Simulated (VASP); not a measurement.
## CoNi2SnS4: single point with r2SCAN

Crystal: CoNi2SnS4.

```
Sn Co S Ni
1.0
     0.00000    5.35465    0.00000
     5.35465    0.00000    0.00000
     2.67732    2.67732   -5.35356
Sn Co S Ni
1 1 4 2
Direct
  0.50000 0.50000 0.00000
  0.00000 0.00000 0.00000
  0.37530 0.37530 0.73360
  0.62470 0.10890 0.26640
  0.89110 0.89110 0.73360
  0.10890 0.62470 0.26640
  0.75000 0.25000 0.50000
  0.25000 0.75000 0.50000
```

```json
{"Program": "VASP 6.6.1", "Task": "single point", "Functional": "r2SCAN", "Potentials or basis": "VASP PAW PBE potentials, release 64 (Sn_d, Co, S, Ni)", "Cutoff": "520 eV", "k mesh": "4 × 4 × 4", "Occupations": "fermi-dirac, width 0.1167 eV", "Spin": "no spin polarisation", "Dipole correction": "no", "Further INCAR settings": "ALGO = Normal; EDIFF = 1e-07; NBANDS = 44"}
```

The pressure is -5.7 GPa. The largest force is 1.408 eV/Å.

Forces on the atoms (eV/Å):
```
Sn   0.000  0.000  0.000
Co   0.000  0.000  0.000
S   -0.968 -0.968  0.329
S   -0.968  0.968 -0.329
S    0.968  0.968  0.329
S    0.968 -0.968 -0.329
Ni   0.000  0.000  0.000
Ni   0.000  0.000  0.000
```

Levels at points of the mesh, in eV from the Fermi level:
| k point | band 30 | band 31 | band 32 | band 33 | band 34 | band 35 | band 36 | band 37 | band 38 | band 39 |
| --- | --- | --- | --- | --- | --- | --- | --- | --- | --- | --- |
| (0.00, 0.00, 0.00) | -0.85 | -0.66 | -0.66 | -0.49 | 0.86 | 0.97 | 0.97 | 1.02 | 2.70 | 4.02 |
| (0.50, 0.00, 0.00) | -0.71 | -0.57 | -0.33 | -0.24 | -0.17 | -0.04 | 0.37 | 2.03 | 3.58 | 3.93 |
| (0.50, 0.50, 0.00) | -0.82 | -0.43 | -0.03 | 0.05 | 0.14 | 0.33 | 0.58 | 1.14 | 3.44 | 3.83 |
| (0.00, 0.00, 0.50) | -0.87 | -0.37 | -0.16 | -0.16 | -0.02 | 0.00 | 0.00 | 2.04 | 2.71 | 2.71 |

It took 9.9 min on 1 thread of AMD EPYC 7R13 Processor (Zen 3) (shared host), peak memory 0.32 GiB.

Caveat: the PAW data sets were made with another functional, which shifts forces and pressure a little; spin-orbit coupling is left out, which moves the levels of the heavy elements; the run has no spin polarisation. Spin polarisation is off, so any magnetic state and its effect on volume and gap are missing.
